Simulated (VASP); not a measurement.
# Al4B3P (P-62m) in VASP: relaxation of cell and atoms with PBE

Aim: the relaxation of cell and atoms of Al4B3P with PBE.

Everything below comes from runs of VASP 6.6.1. Logs are shortened: lines on timing, memory, paths and dates and some standing lists are left out, and cuts for length are marked.

## 1. The cell of the first run

Symmetry: P-62m, No. 189, hexagonal system. The conventional cell has a = 4.789 Å, b = 4.789 Å, c = 6.524 Å, α = 90.00°, β = 90.00°, γ = 120.00°. Al (site symmetry 3) has 1 Al at 1.92 Å and 3 B at 2.29 Å within 2.5 Å. Within 1.9 Å of B (site symmetry m2m) lie 2 B at 1.45 Å. P (site symmetry -62m) has 6 B at 3.37 Å and 12 Al at 3.60 Å within 4.4 Å.

The cell was generated, and may not be a known phase.

## 2. Relaxation of cell and atoms, PBE

Input file INCAR:

```
PREC = Accurate ; ENCUT = 500
EDIFF = 1E-7 ; ISMEAR = 0
SIGMA = 0.2 ; LREAL = False
LASPH = True ; NELM = 120
ALGO = Normal ; ISIF = 3
LWAVE = False ; LCHARG = False
GGA = PE ; IBRION = 2
NSW = 36 ; EDIFFG = -0.08
GGA_COMPAT = False ; NELMIN = 4
```

Input file KPOINTS:

```
regular mesh
0
Gamma
  4 4 3
```

Input file POSCAR:

```
Al4B3P
1.0
    4.7893780000      0.0000000000      0.0000000000
   -2.3946890000      4.1477230100      0.0000000000
    0.0000000000      0.0000000000      6.5235840400
Al B P
4 3 1
Direct
    0.3333333300      0.6666666700      0.3528938600
    0.3333333300      0.6666666700      0.6471061400
    0.6666666700      0.3333333300      0.6471061400
    0.6666666700      0.3333333300      0.3528938600
    0.8255520400      0.0000000000      0.5000000000
    0.0000000000      0.8255520400      0.5000000000
    0.1744479600      0.1744479600      0.5000000000
    0.0000000000      0.0000000000      0.0000000000
```

Potentials or basis: VASP PAW PBE potentials, release 64 (Al, B, P).

The run is started by

```sh
$ cat potpaw_PBE.64/Al/POTCAR potpaw_PBE.64/B/POTCAR potpaw_PBE.64/P/POTCAR > POTCAR
$ mpirun -np 1 vasp_std > vasp.out
```

OUTCAR:

```text
PREC = Accurate
   ENCUT = 500
   EDIFF = 1E-7
   ISMEAR = 0
   LREAL = False
   LASPH = True
   NELM = 120
   ISIF = 3
   GGA = PE
   IBRION = 2
   NSW = 36
   EDIFFG = -0.08
   NELMIN = 4

 ion  position               nearest neighbor table
   1  0.333  0.667  0.353-   2 1.92   6 2.29   5 2.29   7 2.29   4 2.77   4 2.77   4 2.77
   2  0.333  0.667  0.647-   1 1.92   6 2.29   5 2.29   7 2.29   3 2.77   3 2.77   3 2.77
   3  0.667  0.333  0.647-   4 1.92   5 2.29   6 2.29   7 2.29   2 2.77   2 2.77   2 2.77
   4  0.667  0.333  0.353-   3 1.92   5 2.29   6 2.29   7 2.29   1 2.77   1 2.77   1 2.77
   5  0.826  0.000  0.500-   6 1.45   7 1.45   3 2.29   4 2.29   1 2.29   2 2.29
   6  0.000  0.826  0.500-   7 1.45   5 1.45   1 2.29   2 2.29   3 2.29   4 2.29
   7  0.174  0.174  0.500-   6 1.45   5 1.45   1 2.29   2 2.29   3 2.29   4 2.29
   8  0.000  0.000  0.000-

  LATTYP: Found a hexagonal cell.
 ALAT       =     4.7893780000
 C/A-ratio  =     1.3620942093

  Lattice vectors:

 A1 = (   4.7893780000,   0.0000000000,   0.0000000000)
 A2 = (  -2.3946890000,   4.1477230100,   0.0000000000)
 A3 = (   0.0000000000,   0.0000000000,   6.5235840400)

Analysis of symmetry for initial positions (statically):
=====================================================================
 Subroutine PRICEL returns:
 Original cell was already a primitive cell.

 Routine SETGRP: Setting up the symmetry group for a
 hexagonal supercell.

 Subroutine GETGRP returns: Found 12 space group operations
 (whereof 12 operations were pure point group operations)
 out of a pool of 24 trial point group operations.

The static configuration has the point symmetry D_3h.

Analysis of symmetry for dynamics (positions and initial velocities):
=====================================================================
 Subroutine PRICEL returns:
 Original cell was already a primitive cell.

 Routine SETGRP: Setting up the symmetry group for a
 hexagonal supercell.

 Subroutine GETGRP returns: Found 12 space group operations
 (whereof 12 operations were pure point group operations)
 out of a pool of 24 trial point group operations.

The dynamic configuration has the point symmetry D_3h.

 Subroutine INISYM returns: Found 12 space group operations
 (whereof 12 operations are pure point group operations),
 and found     1 'primitive' translations

----------------------------------------------------------------------------------------

                                     Primitive cell

  volume of cell :     129.5911

  direct lattice vectors                    reciprocal lattice vectors
     4.789378000  0.000000000  0.000000000     0.208795380  0.120548069  0.000000000
    -2.394689000  4.147723010  0.000000000     0.000000000  0.241096138  0.000000000
     0.000000000  0.000000000  6.523584040     0.000000000  0.000000000  0.153289970

  length of vectors
     4.789378000  4.789377995  6.523584040     0.241096138  0.241096138  0.153289970

  position of ions in fractional coordinates (direct lattice)
     0.333333330  0.666666670  0.352893860
     0.333333330  0.666666670  0.647106140
     0.666666670  0.333333330  0.647106140
     0.666666670  0.333333330  0.352893860
     0.825552040  0.000000000  0.500000000
     0.000000000  0.825552040  0.500000000
     0.174447960  0.174447960  0.500000000
     0.000000000  0.000000000  0.000000000

  ion indices of the primitive-cell ions
   primitive index   ion index
                 1           1
                 2           2
                 3           3
                 4           4
                 5           5
                 6           6
                 7           7
                 8           8

----------------------------------------------------------------------------------------

 KPOINTS: regular mesh

Automatic generation of k-mesh.
 Grid dimensions read from file:
 generate k-points for:    4    4    3

 Generating k-lattice:

  Cartesian coordinates                     Fractional coordinates (reciprocal lattice)
     0.052198845  0.030137017  0.000000000     0.250000000  0.000000000  0.000000000
     0.000000000  0.060274035  0.000000000     0.000000000  0.250000000  0.000000000
     0.000000000  0.000000000  0.051096657     0.000000000  0.000000000  0.333333333

  Length of vectors
     0.060274034  0.060274035  0.051096657

  Shift w.r.t. Gamma in fractional coordinates (k-lattice)
     0.000000000  0.000000000  0.000000000

 Subroutine IBZKPT returns following result:
 ===========================================

 Found      8 irreducible k-points:

 Following reciprocal coordinates:
            Coordinates               Weight
  0.000000  0.000000  0.000000      1.000000
  0.250000 -0.000000  0.000000      6.000000
  0.500000 -0.000000  0.000000      3.000000
  0.250000  0.250000  0.000000      6.000000
  0.000000  0.000000  0.333333      2.000000
  0.250000 -0.000000  0.333333     12.000000
  0.500000 -0.000000  0.333333      6.000000
  0.250000  0.250000  0.333333     12.000000
   k-points           NKPTS =      8   k-points in BZ     NKDIM =      8   number of bands    NBANDS=     18
   number of dos      NEDOS =    301   number of ions     NIONS =      8
   total plane-waves  NPLWV =  62208
   dimension x,y,z NGX =    36 NGY =   36 NGZ =   48
   dimension x,y,z NGXF=    72 NGYF=   72 NGZF=   96
   ions per type =               4   3   1
   NGX,Y,Z   is equivalent  to a cutoff of  12.50, 12.50, 12.23 a.u.
   NGXF,Y,Z  is equivalent  to a cutoff of  24.99, 24.99, 24.46 a.u.
 SYSTEM =  unknown system
   PREC   = accura    normal or accurate (medium, high low for compatibility)
   ISTART =      0    job   : 0-new  1-cont  2-samecut
   ICHARG =      2    charge: 1-file 2-atom 10-const
   ISPIN  =      1    spin polarized calculation?
   LNONCOLLINEAR =      F non collinear calculations
   LSORBIT =      F    spin-orbit coupling
   LASPH  =      T    aspherical Exc in radial PAW
   ENCUT  =  500.0 eV  36.75 Ry    6.06 a.u.   8.73  8.73 11.89*2*pi/ulx,y,z
   NELM   =    120;   NELMIN=  4; NELMDL= -5     # of ELM steps
   EDIFF  = 0.1E-06   stopping-criterion for ELM
   LREAL  =      F    real-space projection
   EDIFFG = -.8E-01   stopping-criterion for IOM
   NSW    =     36    number of steps for IOM
   IBRION =      2    ionic relax: 0-MD 1-quasi-New 2-CG
   NFREE  =      1    steps in history (QN), initial steepest desc. (CG)
   ISIF   =      3    stress and relaxation
   ISYM   =      2    0-nonsym 1-usesym 2-fastsym
   POTIM  = 0.5000    time-step for ionic-motion
   TEBEG  =    0.0;   TEEND  =   0.0 temperature during run
   PSTRESS=    0.0 pullay stress
   NELECT =      26.0000    total number of electrons
   NUPDOWN=      -1.0000    fix difference up-down
   EMIN   =  10.00;   EMAX   =-10.00  energy-range for DOS
   EFERMI =   0.00;   METHOD = LEGACY
   ISMEAR =     0;   SIGMA  =   0.20  broadening in eV -4-tet -1-fermi 0-gaus
   EFERMI_NEDOS =   21; number of points for ismear=-14 and -15
   IALGO  =     38    algorithm
   IMIX   =      4    mixing-type and parameters
     AMIX     =   0.40;   BMIX     =  1.00
     AMIX_MAG =   1.60;   BMIX_MAG =  1.00
  volume/ion in A,a.u.               =      16.20       109.32
  Fermi-wavevector in a.u.,A,eV,Ry     =   0.958387  1.811089 12.497027  0.918506
  Thomas-Fermi vector in A             =   2.087490
   LORBIT       =      0    0 simple, 1 ext, 2 COOP (PROOUT), +10 PAW based schemes
   GGA     = PE    functional components
   LHFCALC =     F    Hartree Fock is set to
   AEXX    =    0.0000 exact exchange contribution
   IVDW    =     0    specifies the selected vdW correction
   LEPSILON=     F    determine dielectric tensor
   LRPA    =     F    only Hartree local field effects (RPA)
 conjugate gradient relaxation of ions
 non-spin polarized calculation
 Gauss-broadening in eV      SIGMA  =   0.20
  energy-cutoff  :      500.00
  volume of cell :      129.59
 maximum number of plane-waves:      3306
 NGX is ok and might be reduce to    36

--------------------------------------- Ionic step        1  -------------------------------------------

 number of electron      26.0000000 magnetization

 Free energy of the ion-electron system (eV)
  ---------------------------------------------------
  ext. energy  EPLUGINS =         0.00000000
  ---------------------------------------------------
  free energy    TOTEN  =       -27.75167490 eV

  energy without entropy =      -27.69864194  energy(sigma->0) =      -27.72515842

------------------------ aborting loop because EDIFF is reached ----------------------------------------

  FORCE on cell =-STRESS in cart. coord.  units (eV):
  Direction    XX          YY          ZZ          XY          YZ          ZX
  --------------------------------------------------------------------------------------
  -------------------------------------------------------------------------------------
  Total        4.0443317      4.0443317     37.0154038      0.0000000     -0.0000000     -0.0000000
  in kB       50.0014068     50.0014067    457.6336509      0.0000000     -0.0000000     -0.0000000
  external PRESSURE =     185.8788215 kB  Pullay stress =       0.0000000 kB
[... 107 lines left out ...]
  FREE ENERGIE OF THE ION-ELECTRON SYSTEM (eV)
  ---------------------------------------------------
  free  energy   TOTEN  =       -31.2559541866 eV

  energy  without entropy=      -31.1860114897  energy(sigma->0) =      -31.22098284

 E-fermi :   3.6067     XC(G=0):  -9.0371

 val. band max:        3.5598111915   @ k =   0.2500   0.2500   0.3333
 cond. band min:       3.7745253462   @ k =   0.5000  -0.0000   0.3333
 fundamental gap:      0.2147141548
 Fermi energy:         3.6067460719

 k-point     1 :       0.0000    0.0000    0.0000
  band No.  band energies     occupation
      1      -7.0151      2.00000
      2      -5.3478      2.00000
      3      -3.2619      2.00000
      4      -0.9615      2.00000
      5      -0.4604      2.00000
      6      -0.4604      2.00000
[... 145 lines left out ...]
      5      -1.9002      2.00000
      6      -0.4638      2.00000
[... 10 lines left out ...]
     17       5.2524      0.00000
     18       6.5093      0.00000

 E-fermi :   5.8155     XC(G=0):  -9.9454

 val. band max:        5.7499277601   @ k =   0.0000   0.0000   0.0000
 cond. band min:       5.9148104704   @ k =   0.2500  -0.0000   0.0000
 fundamental gap:      0.1648827102
 Fermi energy:         5.8155084874

 k-point     1 :       0.0000    0.0000    0.0000
  band No.  band energies     occupation
      1      -6.9795      2.00000
      2      -3.7386      2.00000
      3      -1.8952      2.00000
      4      -1.1952      2.00000
      5       1.1326      2.00000
      6       1.1326      2.00000
[... 145 lines left out ...]
      5      -0.0085      2.00000
      6       1.5096      2.00000
[... 10 lines left out ...]
     17       8.1420      0.00000
     18       9.7649      0.00000

[... ionic steps 4 to 16 ...]

--------------------------------------- Ionic step       17  -------------------------------------------

 number of electron      26.0000000 magnetization

------------------------ aborting loop because EDIFF is reached ----------------------------------------
[... 79 lines left out ...]
--------------------------------------- Ionic step       19  -------------------------------------------

 number of electron      26.0000000 magnetization

 Free energy of the ion-electron system (eV)
  ---------------------------------------------------
  ext. energy  EPLUGINS =         0.00000000
  ---------------------------------------------------
  free energy    TOTEN  =       -36.70983808 eV

  energy without entropy =      -36.68417098  energy(sigma->0) =      -36.69700453

 E-fermi :   7.2476     XC(G=0): -10.5326

 val. band max:        7.1439853025   @ k =   0.5000  -0.0000   0.3333
 cond. band min:       7.4630241379   @ k =   0.2500  -0.0000   0.0000
 fundamental gap:      0.3190388354
 Fermi energy:         7.2476114766

 k-point     1 :       0.0000    0.0000    0.0000
  band No.  band energies     occupation
      1      -5.7654      2.00000
      2      -2.7735      2.00000
      3      -0.5897      2.00000
      4       0.4050      2.00000
      5       2.4548      2.00000
      6       2.4548      2.00000
[... 192 lines left out ...]
  FREE ENERGIE OF THE ION-ELECTRON SYSTEM (eV)
  ---------------------------------------------------
  free  energy   TOTEN  =       -36.7098380788 eV

  energy  without entropy=      -36.6841709829  energy(sigma->0) =      -36.69700453

 reached required accuracy - stopping structural energy minimisation
```

Run time: 6.9 min. Hardware: 1 thread of Intel Xeon 8481C, shared host; peak memory 0.24 GiB.

Results:

* Free energy: -36.7098 eV
* Relaxed volume: 13.28 Å³/atom
* Relaxed cell: a = 4.566 Å, b = 4.566 Å, c = 5.885 Å, α = 90.00°, β = 90.00°, γ = 120.00°
* Space group after relaxing (to 0.1 Å): P-62m (No. 189)
* Energy gained by relaxing: 1119.8 meV/atom
* Ionic steps: 19
* Pressure after relaxing: 0.3 GPa
* Largest force after relaxing: 0.071 eV/Å
* Band gap on the k mesh: zero (bands 13 and 14 overlap by 1.59 eV)

Forces in eV/Å, atoms in the order of the input:
```
Al   0.000  0.000  0.038
Al   0.000  0.000 -0.038
Al   0.000  0.000 -0.038
Al   0.000  0.000  0.038
B   -0.071  0.000  0.000
B    0.035 -0.061  0.000
B    0.035  0.061  0.000
P    0.000  0.000  0.000
```

Step by step:
```
step  energy change (eV)  largest force (eV/Å)  pressure (GPa)  volume (Å³)
   1              0.0000               11.7661           18.59       129.59
   2             -2.4352                0.9384          -16.61       166.34
   3             -3.5043                1.4367          -16.48       161.10
   4             -4.4530                1.9549          -15.81       156.54
   5             -7.0120                1.1489          -10.77       142.86
   6             -6.6506                2.6531           -2.94       136.17
   7             -7.1218                0.6695           -9.26       141.03
   8             -7.1294                0.8164           -8.55       140.32
   9             -7.8781                1.1669           -2.60       125.25
  10             -7.9767                1.1639            1.50       118.86
  11             -8.3467                0.7686            0.59       115.17
  12             -8.7208                1.7725            0.71       105.00
  13             -8.7491                1.4682            0.22       107.83
  14             -8.9179                0.4610            0.47       105.31
  15             -8.9353                0.3278            0.25       105.88
  16             -8.9553                0.1603           -0.02       106.21
  17             -8.9554                0.1705           -0.04       106.24
  18             -8.9579                0.1417            0.34       106.26
  19             -8.9582                0.0707            0.25       106.25
```

Final structure:
```cif
data_structure
_symmetry_space_group_name_H-M 'P 1'
_symmetry_Int_Tables_number 1
_cell_length_a 4.5660
_cell_length_b 4.5660
_cell_length_c 5.8848
_cell_angle_alpha 90.000
_cell_angle_beta 90.000
_cell_angle_gamma 120.000
_cell_volume 106.25
loop_
_atom_site_label
_atom_site_type_symbol
_atom_site_fract_x
_atom_site_fract_y
_atom_site_fract_z
_atom_site_occupancy
Al1 Al 0.33333 0.66667 0.27137 1
Al2 Al 0.33333 0.66667 0.72863 1
Al3 Al 0.66667 0.33333 0.72863 1
Al4 Al 0.66667 0.33333 0.27137 1
B1 B 0.78672 0.00000 0.50000 1
B2 B 0.00000 0.78672 0.50000 1
B3 B 0.21328 0.21328 0.50000 1
P1 P 0.00000 0.00000 0.00000 1
```

Caveat: the k points lie up to 0.40 Å⁻¹ apart in the final cell, too coarse for converged energies and pressures of a metal; the volume moved by over 15 % at a fixed basis, so the end points are rough; the relaxation stopped at a loose force limit of 0.08 eV/Å, so its end isn't a converged minimum.

The gap in the log of VASP goes by the Fermi energy; the results here count the filled bands.